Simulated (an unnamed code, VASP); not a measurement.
**LiNbO3 in VASP and in the unnamed code**

```
Li Nb O
1.0
     2.56890    1.48316    4.36458
    -2.56890    1.48316    4.36458
     0.00000   -2.96631    4.36458
Li Nb O
2 2 6
Direct
  0.75000 0.75000 0.75000
  0.25000 0.25000 0.25000
  0.50000 0.50000 0.50000
  0.00000 0.00000 0.00000
  0.61752 0.88248 0.25000
  0.25000 0.61752 0.88248
  0.88248 0.25000 0.61752
  0.75000 0.38248 0.11752
  0.38248 0.11752 0.75000
  0.11752 0.75000 0.38248
```

Change from the starting cell: z stretched by -3 %, ions relaxed.

Alike in both runs: functional PBE; k mesh 7 × 7 × 7; occupations fermi-dirac, width 0.02 eV; no spin polarisation.

The unnamed code relaxed the structure, and its values are those at the end. VASP's run is a single point on that final structure, the one shown.

```csv
,VASP,unnamed code
version,VASP 6.6.1,unnamed code
potentials or method,"VASP PAW PBE potentials, release 64 (Li_sv, Nb_sv, O)","plane-wave PAW, scalar-relativistic"
plane-wave cutoff (eV),520,420
valence electrons in the cell,68,68
```

|  | VASP | unnamed code | unnamed code less VASP |
| --- | --- | --- | --- |
| gap on the k mesh at the Fermi level (eV) | 2.63 | 2.65 | +0.014 |
| rms of the force components (eV/Å) | 0.016 | 0.001 | -0.0151 |

The unnamed code's warnings: stress scf threshold loose.

Noted on VASP's run: the cutoff is under 1.25 times that of the potentials, so the pressure is a little rough.

How long it took:

|  | VASP | unnamed code |
| --- | --- | --- |
| wall time | not given | 11 s |
| run on | 1 core | 4 threads |
| processor | Intel Xeon Platinum 8488C (Sapphire Rapids) | Arm Neoverse V1 |
| launch command | `mpirun -np 1 vasp_std > vasp.out` | `dft run input.yaml --threads 4 --pin off --max-ram 8192MiB --backend cpu --events-out ev --progress --plain --runs-dir out` |

Each time is that of a single run on a shared host, so it is rough. The unnamed code's time covers its whole relaxation, of 4 steps. The unnamed code was a development build. These times show the scale of the cost.
